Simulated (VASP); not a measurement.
# SiC in VASP: single point with PBE+D4

Aim: the single point of SiC with PBE+D4.

All numbers are computed with VASP 6.6.1; they aren't measurements. Logs are shortened: lines on timing, memory, paths and dates and some standing lists are left out, and cuts for length are marked.

## 1. The cell of the first run

The cell holds a sheet with vacuum, 2 atoms: a = 3.118 Å, b = 3.118 Å, c = 23.800 Å, α = 90.00°, β = 90.00°, γ = 120.00°.

## 2. Single point, PBE+D4

File INCAR:

```
SYSTEM = SiC
ALGO = Normal
DIPOL = 0.5 0.5 0.294
EDIFF = 1E-6
ENCUT = 520
GGA = PE
GGA_COMPAT = .FALSE.
IDIPOL = 3
ISIF = 2
ISMEAR = 0
IVDW = 13
LASPH = .TRUE.
LCHARG = .FALSE.
LDIPOL = .TRUE.
LREAL = .FALSE.
LWAVE = .FALSE.
NBANDS = 11
NELM = 120
NELMDL = -8
PREC = Accurate
SIGMA = 0.03
```

File KPOINTS:

```
k-points
0
G
  12 12 1
  0 0 0
```

File POSCAR:

```
SiC
1.0
    3.1178586985      0.0000000000      0.0000000000
   -1.5589293492      2.7001448383      0.0000000000
    0.0000000000      0.0000000000     23.8000000000
Si C
1 1
Direct
    0.3333333333      0.6666666667      0.2941176471
    0.6666666667      0.3333333333      0.2941176471
```

Potentials or basis: VASP PAW PBE potentials, release 64 (Si, C).

Launch:

```
$ cat potpaw_PBE.64/Si/POTCAR potpaw_PBE.64/C/POTCAR > POTCAR
$ mpirun -np 1 vasp_std > vasp.out
```

OUTCAR:

```text
SYSTEM = SiC
   EDIFF = 1E-6
   ENCUT = 520
   GGA = PE
   ISIF = 2
   ISMEAR = 0
   IVDW = 13
   LASPH = .TRUE.
   LREAL = .FALSE.
   NELM = 120
   NELMDL = -8
   PREC = Accurate

 ion  position               nearest neighbor table
   1  0.333  0.667  0.294-   2 1.80   2 1.80   2 1.80
   2  0.667  0.333  0.294-   1 1.80   1 1.80   1 1.80

  LATTYP: Found a hexagonal cell.
 ALAT       =     3.1178586985
 C/A-ratio  =     7.6334440722

  Lattice vectors:

 A1 = (   3.1178586985,   0.0000000000,   0.0000000000)
 A2 = (  -1.5589293492,   2.7001448383,   0.0000000000)
 A3 = (   0.0000000000,   0.0000000000,  23.8000000000)

Analysis of symmetry for initial positions (statically):
=====================================================================
 Subroutine PRICEL returns:
 Original cell was already a primitive cell.

 Routine SETGRP: Setting up the symmetry group for a
 hexagonal supercell.

 Subroutine GETGRP returns: Found 12 space group operations
 (whereof  6 operations were pure point group operations)
 out of a pool of 24 trial point group operations.

The static configuration has the point symmetry C_3v.
 The point group associated with its full space group is D_3h.

Analysis of symmetry for dynamics (positions and initial velocities):
=====================================================================
 Subroutine PRICEL returns:
 Original cell was already a primitive cell.

 Routine SETGRP: Setting up the symmetry group for a
 hexagonal supercell.

 Subroutine GETGRP returns: Found 12 space group operations
 (whereof  6 operations were pure point group operations)
 out of a pool of 24 trial point group operations.

The dynamic configuration has the point symmetry C_3v.
 The point group associated with its full space group is D_3h.

 Subroutine INISYM returns: Found 12 space group operations
 (whereof  6 operations are pure point group operations),
 and found     1 'primitive' translations

----------------------------------------------------------------------------------------

                                     Primitive cell

  volume of cell :     200.3643

  direct lattice vectors                    reciprocal lattice vectors
     3.117858699  0.000000000  0.000000000     0.320732944  0.185175252  0.000000000
    -1.558929349  2.700144838  0.000000000     0.000000000  0.370350503  0.000000000
     0.000000000  0.000000000 23.800000000     0.000000000  0.000000000  0.042016807

  length of vectors
     3.117858699  3.117858698 23.800000000     0.370350503  0.370350503  0.042016807

  position of ions in fractional coordinates (direct lattice)
     0.333333333  0.666666667  0.294117647
     0.666666667  0.333333333  0.294117647

  ion indices of the primitive-cell ions
   primitive index   ion index
                 1           1
                 2           2

----------------------------------------------------------------------------------------

 KPOINTS: k-points

Automatic generation of k-mesh.
 Grid dimensions read from file:
 generate k-points for:   12   12    1

 Generating k-lattice:

  Cartesian coordinates                     Fractional coordinates (reciprocal lattice)
     0.026727745  0.015431271  0.000000000     0.083333333  0.000000000  0.000000000
     0.000000000  0.030862542  0.000000000     0.000000000  0.083333333  0.000000000
     0.000000000  0.000000000  0.042016807     0.000000000  0.000000000  1.000000000

  Length of vectors
     0.030862542  0.030862542  0.042016807

  Shift w.r.t. Gamma in fractional coordinates (k-lattice)
     0.000000000  0.000000000  0.000000000

 Subroutine IBZKPT returns following result:
 ===========================================

 Found     19 irreducible k-points:

 Following reciprocal coordinates:
            Coordinates               Weight
  0.000000  0.000000  0.000000      1.000000
  0.083333 -0.000000  0.000000      6.000000
  0.166667 -0.000000  0.000000      6.000000
  0.250000 -0.000000  0.000000      6.000000
  0.333333 -0.000000  0.000000      6.000000
  0.416667 -0.000000  0.000000      6.000000
[... 11 lines left out ...]
  0.333333  0.250000  0.000000     12.000000
  0.333333  0.333333  0.000000      2.000000
   k-points           NKPTS =     19   k-points in BZ     NKDIM =     19   number of bands    NBANDS=     11
   number of dos      NEDOS =    301   number of ions     NIONS =      2
   total plane-waves  NPLWV = 103680
   dimension x,y,z NGX =    24 NGY =   24 NGZ =  180
   dimension x,y,z NGXF=    48 NGYF=   48 NGZF=  360
   ions per type =               1   1
   NGX,Y,Z   is equivalent  to a cutoff of  12.80, 12.80, 12.57 a.u.
   NGXF,Y,Z  is equivalent  to a cutoff of  25.59, 25.59, 25.15 a.u.
 SYSTEM =  SiC
   PREC   = accura    normal or accurate (medium, high low for compatibility)
   ISTART =      0    job   : 0-new  1-cont  2-samecut
   ICHARG =      2    charge: 1-file 2-atom 10-const
   ISPIN  =      1    spin polarized calculation?
   LNONCOLLINEAR =      F non collinear calculations
   LSORBIT =      F    spin-orbit coupling
   LASPH  =      T    aspherical Exc in radial PAW
   ENCUT  =  520.0 eV  38.22 Ry    6.18 a.u.   5.80  5.80 44.25*2*pi/ulx,y,z
   NELM   =    120;   NELMIN=  2; NELMDL= -8     # of ELM steps
   EDIFF  = 0.1E-05   stopping-criterion for ELM
   LREAL  =      F    real-space projection
   EDIFFG = 0.1E-04   stopping-criterion for IOM
   NSW    =      0    number of steps for IOM
   IBRION =     -1    ionic relax: 0-MD 1-quasi-New 2-CG
   NFREE  =      0    steps in history (QN), initial steepest desc. (CG)
   ISIF   =      2    stress and relaxation
   ISYM   =      2    0-nonsym 1-usesym 2-fastsym
   POTIM  = 0.5000    time-step for ionic-motion
   TEBEG  =    0.0;   TEEND  =   0.0 temperature during run
   PSTRESS=    0.0 pullay stress
   NELECT =       8.0000    total number of electrons
   NUPDOWN=      -1.0000    fix difference up-down
   EMIN   =  10.00;   EMAX   =-10.00  energy-range for DOS
   EFERMI =   0.00;   METHOD = LEGACY
   ISMEAR =     0;   SIGMA  =   0.03  broadening in eV -4-tet -1-fermi 0-gaus
   EFERMI_NEDOS =   21; number of points for ismear=-14 and -15
   IALGO  =     38    algorithm
   IMIX   =      4    mixing-type and parameters
     AMIX     =   0.40;   BMIX     =  1.00
     AMIX_MAG =   1.60;   BMIX_MAG =  1.00
  volume/ion in A,a.u.               =     100.18       676.06
  Fermi-wavevector in a.u.,A,eV,Ry     =   0.559540  1.057378  4.259784  0.313085
  Thomas-Fermi vector in A             =   1.595033
   LORBIT       =      0    0 simple, 1 ext, 2 COOP (PROOUT), +10 PAW based schemes
   GGA     = PE    functional components
   LHFCALC =     F    Hartree Fock is set to
   AEXX    =    0.0000 exact exchange contribution
   IVDW    =    13    specifies the selected vdW correction
   LEPSILON=     F    determine dielectric tensor
   LRPA    =     F    only Hartree local field effects (RPA)
 non-spin polarized calculation
 Gauss-broadening in eV      SIGMA  =   0.03
  energy-cutoff  :      520.00
  volume of cell :      200.36
 maximum number of plane-waves:      5423
 NGX is ok and might be reduce to    24

 dipolmoment           0.000000      0.000000     -0.000001 electrons x Angstroem

 number of electron       8.0000001 magnetization

 dipolmoment           0.000000      0.000000      0.000006 electrons x Angstroem

 Free energy of the ion-electron system (eV)
  ---------------------------------------------------
  ext. energy  EPLUGINS =         0.00000000
  ---------------------------------------------------
  free energy    TOTEN  =       -14.04802063 eV

  energy without entropy =      -14.04802063  energy(sigma->0) =      -14.04802063

 E-fermi :  -3.5224     XC(G=0):  -1.8403

 val. band max:       -3.6629296897   @ k =   0.3333   0.3333   0.0000
 cond. band min:      -1.1798387492   @ k =   0.3333   0.3333   0.0000
 fundamental gap:      2.4830909406
 Fermi energy:        -3.5223584332

 k-point     1 :       0.0000    0.0000    0.0000
  band No.  band energies     occupation
      1     -17.2652      2.00000
      2      -7.3700      2.00000
      3      -5.0258      2.00000
      4      -5.0258      2.00000
      5      -0.6350      0.00000
      6       1.0587      0.00000
      7       1.3632      0.00000
      8       1.8803      0.00000
      9       1.9849      0.00000
     10       2.9004      0.00000
     11       3.3910      0.00000

 k-point     2 :       0.0833   -0.0000    0.0000
  band No.  band energies     occupation
      1     -17.1529      2.00000
      2      -7.2522      2.00000
      3      -5.5289      2.00000
      4      -5.1598      2.00000
      5      -0.4395      0.00000
      6       1.1868      0.00000
      7       1.5113      0.00000
      8       2.0464      0.00000
      9       2.1171      0.00000
     10       3.0249      0.00000
     11       3.5014      0.00000

 k-point     3 :       0.1667   -0.0000    0.0000
  band No.  band energies     occupation
      1     -16.8197      2.00000
      2      -6.9027      2.00000
      3      -6.7273      2.00000
      4      -5.4917      2.00000
      5      -0.0016      0.00000
      6       1.5420      0.00000
      7       1.9135      0.00000
      8       2.2438      0.00000
      9       2.4855      0.00000
     10       2.9362      0.00000
     11       3.5281      0.00000
[... 197 lines left out ...]
 k-point    18 :       0.3333    0.2500    0.0000
  band No.  band energies     occupation
      1     -14.0196      2.00000
      2     -10.9292      2.00000
      3      -8.7963      2.00000
      4      -3.9279      2.00000
      5      -0.9994      0.00000
      6       2.9526      0.00000
      7       3.6170      0.00000
      8       4.5927      0.00000
      9       6.3053      0.00000
     10       6.4985      0.00000
     11       6.7652      0.00000

 k-point    19 :       0.3333    0.3333    0.0000
  band No.  band energies     occupation
      1     -13.7938      2.00000
      2     -10.9346      2.00000
      3      -9.2604      2.00000
      4      -3.6629      2.00000
      5      -1.1798      0.00000
      6       3.2229      0.00000
      7       3.4402      0.00000
      8       5.0371      0.00000
      9       6.7773      0.00000
     10       7.6820      0.00000
     11       7.8073      0.00000

------------------------ aborting loop because EDIFF is reached ----------------------------------------

 vacuum level on the upper side and lower side of the slab       (xc-potential included)        -0.008        -0.008

  DFT-D4 for vdW energy calculation

  Edisp (eV):   -0.32335

  FORCE on cell =-STRESS in cart. coord.  units (eV):
  Direction    XX          YY          ZZ          XY          YZ          ZX
  --------------------------------------------------------------------------------------
  -------------------------------------------------------------------------------------
  Total      -0.01069    -0.01069    -0.00609    -0.00000     0.00000     0.00000
  in kB      -0.08548    -0.08548    -0.04873    -0.00000     0.00000     0.00000
  external pressure =       -0.07 kB  Pullay stress =        0.00 kB

 VOLUME and BASIS-vectors are now :
 -----------------------------------------------------------------------------
  energy-cutoff  :      520.00
  volume of cell :      200.36
      direct lattice vectors                 reciprocal lattice vectors
     3.117858699  0.000000000  0.000000000     0.320732944  0.185175252  0.000000000
    -1.558929349  2.700144838  0.000000000     0.000000000  0.370350503  0.000000000
     0.000000000  0.000000000 23.800000000     0.000000000  0.000000000  0.042016807

 POSITION                                       TOTAL-FORCE (eV/Angst)
 -----------------------------------------------------------------------------------
     -0.00000      1.80010      7.00000         0.000000      0.000000      0.000000
      1.55893      0.90005      7.00000        -0.000000     -0.000000      0.000000
 -----------------------------------------------------------------------------------
    total drift:                               -0.000000      0.000000      0.000051

  FREE ENERGIE OF THE ION-ELECTRON SYSTEM (eV)
  ---------------------------------------------------
  free  energy   TOTEN  =       -14.3713657300 eV

  energy  without entropy=      -14.3713657300  energy(sigma->0) =      -14.37136573

 vacuum level on the upper side and lower side of the slab         1.364         1.364
```

Wall time 2.4 min (1 thread of Intel Xeon 8259CL, shared host); peak memory 0.31 GiB.

Results:

| Quantity | Value |
| --- | --- |
| Free energy | -14.3714 eV |
| Band gap on the k mesh | 2.48 eV |
| Dispersion energy per atom | -0.162 eV |
